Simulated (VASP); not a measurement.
# HfS2 (P-3m1) in VASP: single point with LDA

Aim: the single point of HfS2 with LDA.

Program: VASP 6.6.1. These are calculated values, not measurements. Logs are shortened: lines on timing, memory, paths and dates and some standing lists are left out, and cuts for length are marked.

## Step 1: The cell of the first run

The structure is trigonal, space group P-3m1 (No. 164). Conventional cell: a = 3.640 Å, b = 3.640 Å, c = 6.056 Å, α = 90.00°, β = 90.00°, γ = 120.00°. Within 3.4 Å of Hf (site symmetry -3m) lie 6 S at 2.54 Å. S (site symmetry 3m) has 3 Hf at 2.54 Å within 3.4 Å.

## Step 2: Single point, LDA

INCAR reads:

```
ALGO = Normal
EDIFF = 1E-6
ENCUT = 500
GGA = CA
GGA_COMPAT = False
ISIF = 2
ISMEAR = 0
ISYM = 0
LASPH = True
LCHARG = False
LREAL = False
LWAVE = False
NBANDS = 56
NELM = 120
PREC = Accurate
SIGMA = 0.05
```

KPOINTS reads:

```
Automatic mesh
0
Gamma
  2 2 2
  0.5 0.5 0.5
```

POSCAR reads:

```
HfS2
1.0
    7.2793285944      0.0000000000      0.0000000000
   -3.6396642972      6.3040834852      0.0000000000
    0.0000000000      0.0000000000      6.0555620000
Hf S
4 8
Direct
    0.0000000000      0.0000000000      0.0000000000
    0.0000000000      0.5000000000      0.0000000000
    0.5000000000      0.0000000000      0.0000000000
    0.5000000000      0.5000000000      0.0000000000
    0.3333333333      0.1666666667      0.7639520000
    0.1666666667      0.3333333333      0.2360480000
    0.3333333333      0.6666666667      0.7639520000
    0.1666666667      0.8333333333      0.2360480000
    0.8333333333      0.1666666667      0.7639520000
    0.6666666667      0.3333333333      0.2360480000
    0.8333333333      0.6666666667      0.7639520000
    0.6666666667      0.8333333333      0.2360480000
```

Potentials or basis: VASP PAW LDA potentials, release 64 (Hf_pv, S).

Started as:

```bash
> cat potpaw_LDA.64/Hf_pv/POTCAR potpaw_LDA.64/S/POTCAR > POTCAR
> mpirun -np 1 vasp_std > vasp.out
```

OUTCAR:

```text
EDIFF = 1E-6
   ENCUT = 500
   GGA = CA
   ISIF = 2
   ISMEAR = 0
   ISYM = 0
   LASPH = True
   LREAL = False
   NELM = 120
   PREC = Accurate

 ion  position               nearest neighbor table
   1  0.000  0.000  0.000-   6 2.54  11 2.54   5 2.54  12 2.54   8 2.54   9 2.54   2 3.64   4 3.64
                             2 3.64   4 3.64   3 3.64   3 3.64
   2  0.000  0.500  0.000-   8 2.54   9 2.54   7 2.54  10 2.54   6 2.54  11 2.54   1 3.64   3 3.64
                             1 3.64   3 3.64   4 3.64   4 3.64
   3  0.500  0.000  0.000-   7 2.54  10 2.54   9 2.54   8 2.54   5 2.54  12 2.54   2 3.64   4 3.64
                             4 3.64   2 3.64   1 3.64   1 3.64
   4  0.500  0.500  0.000-   5 2.54  12 2.54  11 2.54   6 2.54   7 2.54  10 2.54   1 3.64   3 3.64
                             3 3.64   1 3.64   2 3.64   2 3.64
   5  0.333  0.167  0.764-   4 2.54   1 2.54   3 2.54
   6  0.167  0.333  0.236-   1 2.54   4 2.54   2 2.54
   7  0.333  0.667  0.764-   3 2.54   2 2.54   4 2.54
   8  0.167  0.833  0.236-   2 2.54   3 2.54   1 2.54
   9  0.833  0.167  0.764-   2 2.54   3 2.54   1 2.54
  10  0.667  0.333  0.236-   3 2.54   2 2.54   4 2.54
  11  0.833  0.667  0.764-   1 2.54   4 2.54   2 2.54
  12  0.667  0.833  0.236-   4 2.54   1 2.54   3 2.54

IMPORTANT INFORMATION: All symmetrisations will be switched off!
NOSYMM: (Re-)initialisation of all symmetry stuff for point group C_1.

----------------------------------------------------------------------------------------

                                     Primitive cell

  volume of cell :     277.8867

  direct lattice vectors                    reciprocal lattice vectors
     7.279328594  0.000000000  0.000000000     0.137375307  0.079313670  0.000000000
    -3.639664297  6.304083485  0.000000000     0.000000000  0.158627341  0.000000000
     0.000000000  0.000000000  6.055562000     0.000000000  0.000000000  0.165137439

  length of vectors
     7.279328594  7.279328594  6.055562000     0.158627341  0.158627341  0.165137439

  position of ions in fractional coordinates (direct lattice)
     0.000000000  0.000000000  0.000000000
     0.000000000  0.500000000  0.000000000
     0.500000000  0.000000000  0.000000000
     0.500000000  0.500000000  0.000000000
     0.333333333  0.166666667  0.763952000
     0.166666667  0.333333333  0.236048000
     0.333333333  0.666666667  0.763952000
     0.166666667  0.833333333  0.236048000
     0.833333333  0.166666667  0.763952000
     0.666666667  0.333333333  0.236048000
     0.833333333  0.666666667  0.763952000
     0.666666667  0.833333333  0.236048000

  ion indices of the primitive-cell ions
   primitive index   ion index
                 1           1
                 2           2
                 3           3
                 4           4
                 5           5
                 6           6
                 7           7
                 8           8
                 9           9
                10          10
                11          11
                12          12

----------------------------------------------------------------------------------------

 KPOINTS: Automatic mesh

Automatic generation of k-mesh.
 Grid dimensions read from file:
 generate k-points for:    2    2    2

 Generating k-lattice:

  Cartesian coordinates                     Fractional coordinates (reciprocal lattice)
     0.068687653  0.039656835  0.000000000     0.500000000  0.000000000  0.000000000
     0.000000000  0.079313670  0.000000000     0.000000000  0.500000000  0.000000000
     0.000000000  0.000000000  0.082568719     0.000000000  0.000000000  0.500000000

  Length of vectors
     0.079313670  0.079313670  0.082568719

  Shift w.r.t. Gamma in fractional coordinates (k-lattice)
     0.500000000  0.500000000  0.500000000

 Subroutine IBZKPT returns following result:
 ===========================================

 Found     12 irreducible k-points:

 Following reciprocal coordinates:
            Coordinates               Weight
  0.250000  0.250000  0.250000      2.000000
 -0.250000  0.500000  0.250000      2.000000
  0.500000  0.250000  0.250000      2.000000
 -0.250000 -0.250000  0.250000      2.000000
  0.250000  0.500000  0.250000      2.000000
  0.500000 -0.250000  0.250000      2.000000
 -0.250000  0.250000  0.250000      2.000000
 -0.250000  0.000000  0.250000      2.000000
  0.000000 -0.250000  0.250000      2.000000
  0.250000 -0.250000  0.250000      2.000000
  0.250000 -0.000000  0.250000      2.000000
  0.000000  0.250000  0.250000      2.000000
   k-points           NKPTS =     12   k-points in BZ     NKDIM =     12   number of bands    NBANDS=     56
   number of dos      NEDOS =    301   number of ions     NIONS =     12
   total plane-waves  NPLWV = 139968
   dimension x,y,z NGX =    54 NGY =   54 NGZ =   48
   dimension x,y,z NGXF=   108 NGYF=  108 NGZF=   96
   ions per type =               4   8
   NGX,Y,Z   is equivalent  to a cutoff of  12.33, 12.33, 13.18 a.u.
   NGXF,Y,Z  is equivalent  to a cutoff of  24.67, 24.67, 26.36 a.u.
 SYSTEM =  unknown system
   PREC   = accura    normal or accurate (medium, high low for compatibility)
   ISTART =      0    job   : 0-new  1-cont  2-samecut
   ICHARG =      2    charge: 1-file 2-atom 10-const
   ISPIN  =      1    spin polarized calculation?
   LNONCOLLINEAR =      F non collinear calculations
   LSORBIT =      F    spin-orbit coupling
   LASPH  =      T    aspherical Exc in radial PAW
   ENCUT  =  500.0 eV  36.75 Ry    6.06 a.u.  13.27 13.27 11.04*2*pi/ulx,y,z
   NELM   =    120;   NELMIN=  2; NELMDL= -5     # of ELM steps
   EDIFF  = 0.1E-05   stopping-criterion for ELM
   LREAL  =      F    real-space projection
   EDIFFG = 0.1E-04   stopping-criterion for IOM
   NSW    =      0    number of steps for IOM
   IBRION =     -1    ionic relax: 0-MD 1-quasi-New 2-CG
   NFREE  =      0    steps in history (QN), initial steepest desc. (CG)
   ISIF   =      2    stress and relaxation
   ISYM   =      0    0-nonsym 1-usesym 2-fastsym
   POTIM  = 0.5000    time-step for ionic-motion
   TEBEG  =    0.0;   TEEND  =   0.0 temperature during run
   PSTRESS=    0.0 pullay stress
   NELECT =      88.0000    total number of electrons
   NUPDOWN=      -1.0000    fix difference up-down
   EMIN   =  10.00;   EMAX   =-10.00  energy-range for DOS
   EFERMI =   0.00;   METHOD = LEGACY
   ISMEAR =     0;   SIGMA  =   0.05  broadening in eV -4-tet -1-fermi 0-gaus
   EFERMI_NEDOS =   21; number of points for ismear=-14 and -15
   IALGO  =     38    algorithm
   IMIX   =      4    mixing-type and parameters
     AMIX     =   0.40;   BMIX     =  1.00
     AMIX_MAG =   1.60;   BMIX_MAG =  1.00
  volume/ion in A,a.u.               =      23.16       156.27
  Fermi-wavevector in a.u.,A,eV,Ry     =   1.115869  2.108686 16.941474  1.245163
  Thomas-Fermi vector in A             =   2.252478
   LORBIT       =      0    0 simple, 1 ext, 2 COOP (PROOUT), +10 PAW based schemes
   GGA     = CA    functional components
   LHFCALC =     F    Hartree Fock is set to
   AEXX    =    0.0000 exact exchange contribution
   IVDW    =     0    specifies the selected vdW correction
   LEPSILON=     F    determine dielectric tensor
   LRPA    =     F    only Hartree local field effects (RPA)
 non-spin polarized calculation
 Gauss-broadening in eV      SIGMA  =   0.05
  energy-cutoff  :      500.00
  volume of cell :      277.89
 maximum number of plane-waves:      7050
 NGX is ok and might be reduce to    54

 number of electron      88.0000013 magnetization

 Free energy of the ion-electron system (eV)
  ---------------------------------------------------
  ext. energy  EPLUGINS =         0.00000000
  ---------------------------------------------------
  free energy    TOTEN  =       -99.35094926 eV

  energy without entropy =      -99.35094926  energy(sigma->0) =      -99.35094926

 E-fermi :   2.5489     XC(G=0):  -9.7762

 val. band max:        2.3109465536   @ k =   0.5000   0.2500   0.2500
 cond. band min:       3.9251209729   @ k =   0.2500  -0.0000   0.2500
 fundamental gap:      1.6141744193
 Fermi energy:         2.5489220931

 k-point     1 :       0.2500    0.2500    0.2500
  band No.  band energies     occupation
      1     -27.8500      2.00000
      2     -27.8280      2.00000
      3     -27.8280      2.00000
      4     -27.7971      2.00000
      5     -27.7801      2.00000
      6     -27.7667      2.00000
[... 48 lines left out ...]
     55       6.7162      0.00000
     56       6.7528      0.00000

 k-point     2 :      -0.2500    0.5000    0.2500
  band No.  band energies     occupation
      1     -27.8500      2.00000
      2     -27.8280      2.00000
      3     -27.8280      2.00000
      4     -27.7971      2.00000
      5     -27.7801      2.00000
      6     -27.7667      2.00000
[... 48 lines left out ...]
     55       6.7162      0.00000
     56       6.7528      0.00000

 k-point     3 :       0.5000    0.2500    0.2500
  band No.  band energies     occupation
      1     -27.8500      2.00000
      2     -27.8280      2.00000
      3     -27.8280      2.00000
      4     -27.7971      2.00000
      5     -27.7801      2.00000
      6     -27.7667      2.00000
[... 464 lines left out ...]
 k-point    11 :       0.2500   -0.0000    0.2500
  band No.  band energies     occupation
      1     -27.8705      2.00000
      2     -27.8705      2.00000
      3     -27.8582      2.00000
      4     -27.7896      2.00000
      5     -27.7623      2.00000
      6     -27.7571      2.00000
[... 48 lines left out ...]
     55       6.6308      0.00000
     56       6.6534      0.00000

 k-point    12 :       0.0000    0.2500    0.2500
  band No.  band energies     occupation
      1     -27.8705      2.00000
      2     -27.8705      2.00000
      3     -27.8582      2.00000
      4     -27.7896      2.00000
      5     -27.7623      2.00000
      6     -27.7571      2.00000
[... 48 lines left out ...]
     55       6.6367      0.00000
     56       6.6367      0.00000

------------------------ aborting loop because EDIFF is reached ----------------------------------------

  FORCE on cell =-STRESS in cart. coord.  units (eV):
  Direction    XX          YY          ZZ          XY          YZ          ZX
  --------------------------------------------------------------------------------------
  -------------------------------------------------------------------------------------
  Total       -8.8034968     -8.8034917     -5.2711568      0.0000256     -0.0000011     -0.0000085
  in kB      -50.7572469    -50.7572177    -30.3912652      0.0001477     -0.0000063     -0.0000492
  external PRESSURE =     -43.9685766 kB  Pullay stress =       0.0000000 kB

 VOLUME and BASIS-vectors are now :
 -----------------------------------------------------------------------------
  energy-cutoff  :      500.00
  volume of cell :      277.89
      direct lattice vectors                 reciprocal lattice vectors
     7.279328594  0.000000000  0.000000000     0.137375307  0.079313670  0.000000000
    -3.639664297  6.304083485  0.000000000     0.000000000  0.158627341  0.000000000
     0.000000000  0.000000000  6.055562000     0.000000000  0.000000000  0.165137439

 POSITION                                       TOTAL-FORCE (eV/Angst)
 -----------------------------------------------------------------------------------
      0.00000      0.00000      0.00000        -0.000007      0.000005      0.000000
     -1.81983      3.15204      0.00000         0.000003     -0.000008     -0.000001
      3.63966      0.00000      0.00000         0.000008      0.000002     -0.000002
      1.81983      3.15204      0.00000        -0.000003      0.000002      0.000007
      1.81983      1.05068      4.62616        -0.000001      0.000004      0.237101
      0.00000      2.10136      1.42940         0.000001      0.000000     -0.237099
     -0.00000      4.20272      4.62616         0.000000     -0.000003      0.237102
     -1.81983      5.25340      1.42940         0.000002      0.000001     -0.237105
      5.45950      1.05068      4.62616        -0.000001     -0.000000      0.237096
      3.63966      2.10136      1.42940         0.000001     -0.000002     -0.237102
      3.63966      4.20272      4.62616        -0.000003     -0.000002      0.237102
      1.81983      5.25340      1.42940        -0.000000      0.000000     -0.237100
 -----------------------------------------------------------------------------------
    total drift:                                0.000001      0.000001      0.000012

  FREE ENERGIE OF THE ION-ELECTRON SYSTEM (eV)
  ---------------------------------------------------
  free  energy   TOTEN  =       -99.3509492572 eV

  energy  without entropy=      -99.3509492572  energy(sigma->0) =      -99.35094926
```

Run time: 6.5 min. Hardware: 1 thread of AMD EPYC 7R13, shared host; peak memory 0.32 GiB.

What came out:

- Free energy: -99.3509 eV
- Pressure: -4.4 GPa
- Largest force: 0.237 eV/Å
- Band gap on the k mesh: 1.61 eV

Forces on the atoms (eV/Å):
```
Hf   0.000  0.000  0.000
Hf   0.000  0.000  0.000
Hf   0.000  0.000  0.000
Hf   0.000  0.000  0.000
S    0.000  0.000  0.237
S    0.000  0.000 -0.237
S    0.000  0.000  0.237
S    0.000  0.000 -0.237
S    0.000  0.000  0.237
S    0.000  0.000 -0.237
S    0.000  0.000  0.237
S    0.000  0.000 -0.237
```

Levels at points of the mesh, in eV from the valence-band top:
```csv
k point,band 40,band 41,band 42,band 43,band 44,band 45,band 46,band 47,band 48,band 49
"(0.25, 0.25, 0.25)",-1.16,-0.75,-0.53,-0.20,0.00,2.23,2.42,2.61,2.79,2.81
```

Caveat: the cell stands under tension; spin-orbit coupling is left out, which moves the levels of the heavy elements; a shifted mesh leaves out Γ, where band edges can lie. A k mesh can miss the band edges.
